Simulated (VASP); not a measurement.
Wanted: the native input for a VASP 6.6.1 run.

- Task: relaxation of cell and atoms
- Functional: PBE
- Potentials or basis: VASP PAW PBE potentials, release 64 (Pr_3, F), 4f in core
- Cutoff: 600 eV
- k mesh: 12 × 12 × 14
- Occupations: gaussian, width 0.1 eV
- Spin: no spin polarisation
- Dipole correction: no
- Further INCAR settings: ALGO = Normal; EDIFF = 1e-07; IBRION = 2; EDIFFG = -0.01; NSW = 100; ISIF = 3

The structure of Pr2F lies in POSCAR:

```
Pr2F
1.0
    5.2028906117      0.0000000000      0.0000000000
   -2.6014453058      4.5058354428      0.0000000000
    0.0000000000      0.0000000000      3.3789221658
Pr F
2 1
Direct
    0.3333333333      0.6666666667      0.5000000000
    0.6666666667      0.3333333333      0.5000000000
    0.0000000000      0.0000000000      0.5000000000
```

The cell was generated, and may not be a known phase.

One way to write it, as run:

INCAR

```
SYSTEM = Pr2F
PREC     = Accurate       ! precision mode
ENCUT    = 600            ! plane-wave cutoff, eV
EDIFF    = 1E-7           ! SCF threshold, eV
ISMEAR   = 0              ! smearing method
SIGMA    = 0.1            ! smearing width, eV
LREAL    = .False.        ! projectors in reciprocal space
LASPH    = .True.         ! aspherical terms in the spheres
NELM     = 200            ! most SCF steps
ALGO     = Normal         ! electronic algorithm
ISIF     = 3              ! what is computed and relaxed
LWAVE    = .False.        ! write WAVECAR
LCHARG   = .False.        ! write CHGCAR
GGA      = PE             ! functional
IBRION   = 2              ! ionic algorithm
NSW      = 100            ! ionic steps
EDIFFG   = -0.01          ! ionic threshold
GGA_COMPAT= .False.      
NELMIN   = 4            
LMAXMIX  = 6              ! l up to which the mixer works
```

KPOINTS

```
Automatic mesh
0
Gamma
  12 12 14
  0 0 0
```

Potentials or basis: VASP PAW PBE potentials, release 64 (Pr_3, F), 4f in core.

Run with:

```console
$ cat potpaw_PBE.64/Pr_3/POTCAR potpaw_PBE.64/F/POTCAR > POTCAR
$ mpirun -np 1 vasp_std > vasp.out
```

Results of the run:

| Property | Result |
| --- | --- |
| Relaxed volume | 25.85 Å³/atom |
| Relaxed cell | a = 5.134 Å, b = 5.134 Å, c = 3.397 Å, α = 90.00°, β = 90.00°, γ = 120.00° |
| Space group after relaxing (to 0.1 Å) | P6/mmm (No. 191) |
| Energy gained by relaxing | 2.9 meV/atom |
| Ionic steps | 3 |
| Pressure after relaxing | 0.0 GPa |
| Band gap on the k mesh | zero (an odd number of electrons rules out a gap without spin polarisation) |

Caveat: spin-orbit coupling is left out, which moves the levels of the heavy elements; the 4f electrons are frozen in the core, so they carry no moment and show no levels; the run has no spin polarisation.

Run time: 8.1 min on 1 thread of AMD EPYC 9R45 96-Core Processor (Zen 5), with other jobs on the host, peak memory 0.37 GiB.
